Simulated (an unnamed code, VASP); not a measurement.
Two plane-wave programs on Al3N

The input INCAR:

```
SYSTEM = Al3N
ALGO = Normal ; DIPOL = 0.5 0.5 0.332
EDIFF = 1E-6 ; ENCUT = 520
GGA = PE ; IDIPOL = 3
ISIF = 2 ; ISMEAR = 0
ISPIN = 2 ; LASPH = .TRUE.
LCHARG = .FALSE. ; LDIPOL = .TRUE.
LORBIT = 11 ; LREAL = .FALSE.
LWAVE = .FALSE. ; MAGMOM = 0 0 0 3
NBANDS = 19 ; NELM = 150
PREC = Accurate ; SIGMA = 0.1
```

The input KPOINTS:

```
k-points
0
G
  9 9 1
  0 0 0
```

POSCAR

```
Al3N
1.0
    2.8567582918      0.0000000000      0.0000000000
    0.0000000000      2.8567582918      0.0000000000
    0.0000000000      0.0000000000     21.1746954317
Al N
3 1
Direct
    0.5000000000      0.5000000000      0.1889047242
    0.0000000000      0.0000000000      0.2873641967
    0.5000000000      0.5000000000      0.3860596464
    0.5000000000      0.6666666667      0.4644551070
```

Input for the unnamed code:

```yaml
crystal:
  lattice:
    - [2.8567582918, 0.0, 0.0]
    - [0.0, 2.8567582918, 0.0]
    - [0.0, 0.0, 21.1746954317]
  atoms:
    - { symbol: Al, position: [0.5, 0.5, 0.1889047242] }
    - { symbol: Al, position: [0.0, 0.0, 0.2873641967] }
    - { symbol: Al, position: [0.5, 0.5, 0.3860596464] }
    - { symbol: "N", position: [0.5, 0.6666666667, 0.464455107], spin: 3.0 }
basis:
  ecutwfc: 420
kpoints:
  mp_grid: { grid: [9, 9, 1] }
hamiltonian:
  xc: pbe
  pseudopotentials: { kind: paw, paw: { folder: soft_1 } }
scf:
  occupations: { method: gaussian, width: 0.1 }
output:
  forces: true
  eigenvalues: true
  populations: true
  write_density: true
  write_potential: true
  elf: true
  volumetric_format: npy
magnetization:
  spin_polarized: true
efield:
  axis: 3
  dipole_correction: true
  ramp_width: 0.04
```

Alike in both runs: task single point; functional PBE; k mesh 9 × 9 × 1; occupations gaussian, width 0.1 eV; collinear spin.

```csv
,VASP,unnamed code
version,VASP 6.6.1,unnamed code
potentials or method,"VASP PAW PBE potentials, release 64 (Al, N)","scalar-relativistic, plane waves, PAW"
plane-wave cutoff (eV),520,420
valence electrons in the cell,14,14
```

|  | VASP | unnamed code | unnamed code less VASP |
| --- | --- | --- | --- |
| gap on the k mesh at the Fermi level (eV) | none | none | - |
| rms of the force components (eV/Å) | 0.872 | 0.864 | -0.0080 |
| net moment per atom (μB) | 0.00 | 0.00 | 0.000 |

Atom by atom the forces differ by 0.009 eV/Å (rms over components). A gap of «none» marks a metal or a gap that the smearing closes. The unnamed code's warnings: seeded moment not kept, xc potential rough in thin density.

How long it took:

|  | unnamed code | VASP |
| --- | --- | --- |
| wall time | 46 s | not given |
| run on | 1 thread | 1 core |
| processor | Arm Neoverse V1 | Intel Xeon 6975P-C (Granite Rapids) |
| launch command | `dft run input.yaml --threads 1 --pin off --max-ram 3072MiB --backend cpu --events-out ev --progress --plain --runs-dir out` | `mpirun -np 1 vasp_std > vasp.out` |

Each time is that of a single run on a host shared with other jobs, which can slow it. A time includes anything else that the run computed. The unnamed code was a development build.
